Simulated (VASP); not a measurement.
# Ge (I4_1/amd) in VASP: settings compared, part 2 of 2

VASP 6.6.1. Earlier steps stand in the parts before.

### 5 Single point, LDA

This run uses another cell than the first one, of 17.94 Å³/atom.

INCAR

```
PREC = Accurate ; ENCUT = 520
EDIFF = 1E-7 ; ISMEAR = -1
SIGMA = 0.05 ; LREAL = False
LASPH = True ; NELM = 60
ALGO = Normal ; ISIF = 2
LWAVE = False ; LCHARG = False
NBANDS = 21
```

KPOINTS

```
Automatic mesh
0
Gamma
  11 11 11
```

POSCAR

```
Ge
1.0
   -2.5499235496      2.5499235496      1.3798375268
    2.5499235496     -2.5499235496      1.3798375268
    2.5499235496      2.5499235496     -1.3798375268
Ge
2
Direct
    0.5000000000      0.5000000000      0.0000000000
    0.2500000000      0.7500000000      0.5000000000
```

Potentials or basis: VASP PAW LDA potentials, release 64 (Ge_d).

Started as:

```bash
$ cat potpaw_LDA.64/Ge_d/POTCAR > POTCAR
$ mpirun -np 1 vasp_std > vasp.out
```

OUTCAR:

```text
PREC = Accurate
   ENCUT = 520
   EDIFF = 1E-7
   ISMEAR = -1
   LREAL = False
   LASPH = True
   NELM = 60
   ISIF = 2

 ion  position               nearest neighbor table
   1  0.500  0.500  0.000-   2 2.64   2 2.64   2 2.64   2 2.64
   2  0.250  0.750  0.500-   1 2.64   1 2.64   1 2.64   1 2.64

  LATTYP: Found a body centered tetragonal cell.
 ALAT       =     5.0998470992
 C/A-ratio  =     0.5411289790

  Lattice vectors:

 A1 = (  -2.5499235496,   2.5499235496,   1.3798375268)
 A2 = (   2.5499235496,  -2.5499235496,   1.3798375268)
 A3 = (   2.5499235496,   2.5499235496,  -1.3798375268)

Analysis of symmetry for initial positions (statically):
=====================================================================
 Subroutine PRICEL returns:
 Original cell was already a primitive cell.

 Routine SETGRP: Setting up the symmetry group for a
 body centered tetragonal supercell.

 Subroutine GETGRP returns: Found 16 space group operations
 (whereof  8 operations were pure point group operations)
 out of a pool of 16 trial point group operations.

The static configuration has the point symmetry D_2d.
 The point group associated with its full space group is D_4h.

Analysis of symmetry for dynamics (positions and initial velocities):
=====================================================================
 Subroutine PRICEL returns:
 Original cell was already a primitive cell.

 Routine SETGRP: Setting up the symmetry group for a
 body centered tetragonal supercell.

 Subroutine GETGRP returns: Found 16 space group operations
 (whereof  8 operations were pure point group operations)
 out of a pool of 16 trial point group operations.

The dynamic configuration has the point symmetry D_2d.
 The point group associated with its full space group is D_4h.

 Subroutine INISYM returns: Found 16 space group operations
 (whereof  8 operations are pure point group operations),
 and found     1 'primitive' translations

----------------------------------------------------------------------------------------

                                     Primitive cell

  volume of cell :      35.8874

  direct lattice vectors                    reciprocal lattice vectors
    -2.549923550  2.549923550  1.379837527     0.000000000  0.196084310  0.362361503
     2.549923550 -2.549923550  1.379837527     0.196084310  0.000000000  0.362361503
     2.549923550  2.549923550 -1.379837527     0.196084310  0.196084310  0.000000000

  length of vectors
     3.861110179  3.861110179  3.861110179     0.412013247  0.412013247  0.277305091

  position of ions in fractional coordinates (direct lattice)
     0.500000000  0.500000000  0.000000000
     0.250000000  0.750000000  0.500000000

  ion indices of the primitive-cell ions
   primitive index   ion index
                 1           1
                 2           2

----------------------------------------------------------------------------------------

 KPOINTS: Automatic mesh

Automatic generation of k-mesh.
 Grid dimensions read from file:
 generate k-points for:   11   11   11

 Generating k-lattice:

  Cartesian coordinates                     Fractional coordinates (reciprocal lattice)
     0.000000000  0.017825846  0.032941955     0.090909091  0.000000000 -0.000000000
     0.017825846  0.000000000  0.032941955     0.000000000  0.090909091 -0.000000000
     0.017825846  0.017825846  0.000000000     0.000000000  0.000000000  0.090909091

  Length of vectors
     0.037455750  0.037455750  0.025209554

  Shift w.r.t. Gamma in fractional coordinates (k-lattice)
     0.000000000  0.000000000  0.000000000

 Subroutine IBZKPT returns following result:
 ===========================================

 Found    126 irreducible k-points:

 Following reciprocal coordinates:
            Coordinates               Weight
  0.000000  0.000000  0.000000      1.000000
  0.090909 -0.000000  0.000000      8.000000
  0.181818 -0.000000  0.000000      8.000000
  0.272727 -0.000000  0.000000      8.000000
  0.363636  0.000000  0.000000      8.000000
  0.454545 -0.000000  0.000000      8.000000
[... 16 lines left out ...]
 -0.272727  0.181818  0.000000     16.000000
 -0.181818  0.181818  0.000000      4.000000
 [... further k-points ...]
   k-points           NKPTS =    126   k-points in BZ     NKDIM =    126   number of bands    NBANDS=     21
   number of dos      NEDOS =    301   number of ions     NIONS =      2
   total plane-waves  NPLWV =  27000
   dimension x,y,z NGX =    30 NGY =   30 NGZ =   30
   dimension x,y,z NGXF=    60 NGYF=   60 NGZF=   60
   ions per type =               2
   NGX,Y,Z   is equivalent  to a cutoff of  12.92, 12.92, 12.92 a.u.
   NGXF,Y,Z  is equivalent  to a cutoff of  25.83, 25.83, 25.83 a.u.
 SYSTEM =  unknown system
   PREC   = accura    normal or accurate (medium, high low for compatibility)
   ISTART =      0    job   : 0-new  1-cont  2-samecut
   ICHARG =      2    charge: 1-file 2-atom 10-const
   ISPIN  =      1    spin polarized calculation?
   LNONCOLLINEAR =      F non collinear calculations
   LSORBIT =      F    spin-orbit coupling
   LASPH  =      T    aspherical Exc in radial PAW
   ENCUT  =  520.0 eV  38.22 Ry    6.18 a.u.   7.18  7.18  7.18*2*pi/ulx,y,z
   NELM   =     60;   NELMIN=  2; NELMDL= -5     # of ELM steps
   EDIFF  = 0.1E-06   stopping-criterion for ELM
   LREAL  =      F    real-space projection
   EDIFFG = 0.1E-05   stopping-criterion for IOM
   NSW    =      0    number of steps for IOM
   IBRION =     -1    ionic relax: 0-MD 1-quasi-New 2-CG
   NFREE  =      0    steps in history (QN), initial steepest desc. (CG)
   ISIF   =      2    stress and relaxation
   ISYM   =      2    0-nonsym 1-usesym 2-fastsym
   POTIM  = 0.5000    time-step for ionic-motion
   TEBEG  =    0.0;   TEEND  =   0.0 temperature during run
   PSTRESS=    0.0 pullay stress
   NELECT =      28.0000    total number of electrons
   NUPDOWN=      -1.0000    fix difference up-down
   EMIN   =  10.00;   EMAX   =-10.00  energy-range for DOS
   EFERMI =   0.00;   METHOD = LEGACY
   ISMEAR =    -1;   SIGMA  =   0.05  broadening in eV -4-tet -1-fermi 0-gaus
   EFERMI_NEDOS =   21; number of points for ismear=-14 and -15
   IALGO  =     38    algorithm
   IMIX   =      4    mixing-type and parameters
     AMIX     =   0.40;   BMIX     =  1.00
     AMIX_MAG =   1.60;   BMIX_MAG =  1.00
  volume/ion in A,a.u.               =      17.94       121.09
  Fermi-wavevector in a.u.,A,eV,Ry     =   1.507116  2.848037 30.904265  2.271399
  Thomas-Fermi vector in A             =   2.617745
   LORBIT       =      0    0 simple, 1 ext, 2 COOP (PROOUT), +10 PAW based schemes
   GGA     = CA    functional components
   LHFCALC =     F    Hartree Fock is set to
   AEXX    =    0.0000 exact exchange contribution
   IVDW    =     0    specifies the selected vdW correction
   LEPSILON=     F    determine dielectric tensor
   LRPA    =     F    only Hartree local field effects (RPA)
 non-spin polarized calculation
  energy-cutoff  :      520.00
  volume of cell :       35.89
 maximum number of plane-waves:       978
 NGX is ok and might be reduce to    30

 number of electron      28.0000003 magnetization

 Free energy of the ion-electron system (eV)
  ---------------------------------------------------
  ext. energy  EPLUGINS =         0.00000000
  ---------------------------------------------------
  free energy    TOTEN  =       -10.03248904 eV

  energy without entropy =      -10.02434602  energy(sigma->0) =      -10.02841753

 E-fermi :   6.9055     XC(G=0): -11.7689

 val. band max:        6.9009502021   @ k =   0.4545   0.2727   0.0909
 cond. band min:       6.9220933309   @ k =  -0.1818  -0.2727   0.1818
 fundamental gap:      0.0211431288
 Fermi energy:         6.9055418073

 k-point     1 :       0.0000    0.0000    0.0000
  band No.  band energies     occupation
      1     -17.9854      2.00000
      2     -17.9381      2.00000
      3     -17.9039      2.00000
      4     -17.9039      2.00000
      5     -17.7846      2.00000
      6     -17.7846      2.00000
[... 13 lines left out ...]
     20      18.6377      0.00000
     21      19.6506      0.00000
[... 529 lines left out ...]
 k-point    24 :      -0.1818    0.1818    0.0000
  band No.  band energies     occupation
      1     -17.9664      2.00000
      2     -17.9411      2.00000
      3     -17.9138      2.00000
      4     -17.8869      2.00000
      5     -17.7935      2.00000
      6     -17.7763      2.00000
[... 13 lines left out ...]
     20      19.3924      0.00000
     21      19.8543      0.00000

 [... further k-points ...]

------------------------ aborting loop because EDIFF is reached ----------------------------------------

  FORCE on cell =-STRESS in cart. coord.  units (eV):
  Direction    XX          YY          ZZ          XY          YZ          ZX
  --------------------------------------------------------------------------------------
  -------------------------------------------------------------------------------------
  Total        0.0049417      0.0049417      0.0243688      0.0000000      0.0000000      0.0000000
  in kB        0.2206191      0.2206191      1.0879319      0.0000000      0.0000000      0.0000000
  external PRESSURE =       0.5097234 kB  Pullay stress =       0.0000000 kB

 VOLUME and BASIS-vectors are now :
 -----------------------------------------------------------------------------
  energy-cutoff  :      520.00
  volume of cell :       35.89
      direct lattice vectors                 reciprocal lattice vectors
    -2.549923550  2.549923550  1.379837527     0.000000000  0.196084310  0.362361503
     2.549923550 -2.549923550  1.379837527     0.196084310  0.000000000  0.362361503
     2.549923550  2.549923550 -1.379837527     0.196084310  0.196084310  0.000000000

 POSITION                                       TOTAL-FORCE (eV/Angst)
 -----------------------------------------------------------------------------------
      0.00000      0.00000      1.37984         0.000000      0.000000     -0.000000
      2.54992      0.00000      0.68992        -0.000000     -0.000000      0.000000
 -----------------------------------------------------------------------------------
    total drift:                                0.000000     -0.000000      0.000000

  FREE ENERGIE OF THE ION-ELECTRON SYSTEM (eV)
  ---------------------------------------------------
  free  energy   TOTEN  =       -10.0324890418 eV

  energy  without entropy=      -10.0243460170  energy(sigma->0) =      -10.02841753
```

OSZICAR:

```text
N       E                     dE             d eps       ncg     rms          rms(c)
DAV:   1     0.174454683127E+03    0.17445E+03   -0.14237E+04  6027   0.381E+03
DAV:   2     0.132835060471E+02   -0.16117E+03   -0.15653E+03  5332   0.584E+02
DAV:   3    -0.944863019450E+01   -0.22732E+02   -0.22559E+02  6007   0.132E+02
DAV:   4    -0.100675447790E+02   -0.61891E+00   -0.61825E+00  5950   0.253E+01
DAV:   5    -0.100765207620E+02   -0.89760E-02   -0.89757E-02  5998   0.329E+00    0.231E+00
DAV:   6    -0.100464858911E+02    0.30035E-01   -0.21472E-02  7177   0.242E+00    0.128E+00
DAV:   7    -0.100328807873E+02    0.13605E-01   -0.13608E-02  7173   0.161E+00    0.113E-01
DAV:   8    -0.100324891730E+02    0.39161E-03   -0.18786E-03  6568   0.779E-01    0.443E-02
DAV:   9    -0.100324893111E+02   -0.13814E-06   -0.43169E-05  6336   0.828E-02    0.105E-02
DAV:  10    -0.100324890522E+02    0.25889E-06   -0.33893E-06  7245   0.273E-02    0.202E-03
DAV:  11    -0.100324890418E+02    0.10412E-07   -0.98995E-08  4149   0.457E-03
   1 F= -.10032489E+02 E0= -.10028418E+02  d E =-.814302E-02
```

It took 35 s on 1 thread of Intel Xeon 6975P-C (Granite Rapids), shared host; peak memory 0.19 GiB.

Results:

```yaml
Free_energy: -10.0325 eV
Pressure: 0.1 GPa
Band_gap_on_the_k_mesh: zero (bands 14 and 15 overlap by 4.82 eV)
```

Stress tensor (GPa, compression positive):
```
0.02 0.00 0.00
0.00 0.02 0.00
0.00 0.00 0.11
```

### 6 Overview

| level | potentials or basis | cell | k mesh | grid for exact exchange (PRECFOCK) | share of exact exchange | screening parameter | gap on the mesh (eV) | pressure (GPa) |
| --- | --- | --- | --- | --- | --- | --- | --- | --- |
| PBE0 | VASP PAW PBE potentials, release 64 (Ge_d) | a = 3.951 Å, angles 97.4, 97.4, 138.0°, 2 atoms | 6 × 6 × 6 | Normal | 0.25 | - | none | -3.2 |
| HSE06 | VASP PAW PBE potentials, release 64 (Ge_d) | a = 3.976 Å, angles 97.4, 97.4, 138.0°, 2 atoms | 6 × 6 × 6 | Normal | 0.25 | 0.2079 1/Å | none | -4.0 |
| HSE06 | VASP PAW PBE potentials, release 64 (Ge_d) | a = 3.951 Å, angles 97.4, 97.4, 138.0°, 2 atoms | 6 × 6 × 6 | Normal | 0.25 | 0.2079 1/Å | none | -2.7 |
| LDA | VASP PAW LDA potentials, release 64 (Ge_d) | a = 3.861 Å, angles 97.3, 97.3, 138.1°, 2 atoms | 11 × 11 × 11 | - | - | - | none | 0.1 |

Alike in all rows: task single point; no spin polarisation; cutoff (eV) 520; smearing fermi-dirac 0.05 eV.

Caveats: some runs use coarse meshes; the PAW data sets were made with another functional, which shifts forces and pressure a little (at least some runs).

Absolute energies hang on the potentials; compare differences alone.

The gap in the log of VASP goes by the Fermi energy; the results here count the filled bands.